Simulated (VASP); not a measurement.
Input of a VASP 6.6.1 run:

Contents of INCAR:

```
SYSTEM = Pt
PREC = Accurate ; ENCUT = 570
EDIFF = 1E-6 ; ISMEAR = -1
SIGMA = 0.1 ; LREAL = .False.
LASPH = .True. ; NELM = 120
ALGO = Normal ; ISIF = 2
LWAVE = .False. ; LCHARG = .False.
GGA = B5 ; ALDAX = 1.0
AGGAX = 1.0 ; AGGAC = 1.0
ALDAC = 0.0 ; NBANDS = 44
GGA_COMPAT = .False.
```

File KPOINTS:

```
regular mesh
0
Gamma
  14 14 4
  0 0 0
```

The input POSCAR:

```
Pt
1.0
    2.7231093011      0.0000000000      0.0000000000
   -1.3615546506      2.3582818321      0.0000000000
    0.0000000000      0.0000000000      9.1615425505
Pt
4
Direct
    1.0000000000      1.0000000000      0.0000000000
    1.0000000000      1.0000000000      0.5000000000
    0.3333333333      0.6666666667      0.2500000000
    0.6666666667      0.3333333333      0.7500000000
```

Potentials or basis: VASP PAW PBE potentials, release 64 (Pt_sv_GW).

Run with:

```bash
$ cat potpaw_PBE.64/Pt_sv_GW/POTCAR > POTCAR
$ mpirun -np 1 vasp_std > vasp.out
```

(1) What does it give for the band gap on the k mesh?

(2) What does it give for the pressure?

Answers

(1) zero (bands 36 and 37 overlap by 1.47 eV).

(2) 35.3 GPa.

Caveat: the cell stands under pressure; the PAW data sets were made with another functional, which shifts forces and pressure a little; spin-orbit coupling is left out, which moves the levels of the heavy elements.

Cost: the BLYP single point behind this (4 atoms in its input) needed 8.9 min on one MPI rank of AMD EPYC 7R43 (Zen 3). The host was shared, so the time is rough.
